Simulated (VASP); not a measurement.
Here is a VASP 6.6.1 calculation.

The input INCAR:

```
PREC = Accurate
ENCUT = 520
EDIFF = 1E-6
ISMEAR = 0
SIGMA = 0.15
LREAL = False
LASPH = True
NELM = 60
ALGO = Fast
ISIF = 2
LWAVE = False
LCHARG = False
GGA = PS
NBANDS = 10
```

Contents of KPOINTS:

```
Automatic mesh
0
Gamma
  12 12 12
```

Contents of POSCAR:

```
Rb
1.0
    0.0000000000      3.5852864000      3.6398846700
    3.5852864000      0.0000000000      3.6398846700
    3.5852864000      3.5852864000      0.0000000000
Rb
1
Direct
    0.0000000000      0.0000000000      0.0000000000
```

Potentials or basis: VASP PAW PBE potentials, release 64 (Rb_sv).

Launch:

```sh
$ cat potpaw_PBE.64/Rb_sv/POTCAR > POTCAR
$ mpirun -np 1 vasp_std > vasp.out
```

**Question.** What does it give for the pressure?

**Answer.** -0.2 GPa.

**Question.** What does it give for the band gap on the k mesh?

**Answer.** Zero (an odd number of electrons rules out a gap without spin polarisation).

Caveat: the cell differs from its parent crystal (strain -0.015 along x and y, +0.000 along z); the PAW data sets were made with another functional, which shifts forces and pressure a little.

The PBEsol single point behind this took 2 min (wall time) on one MPI rank of Intel Xeon Platinum 8488C (Sapphire Rapids). The host was shared with other jobs.
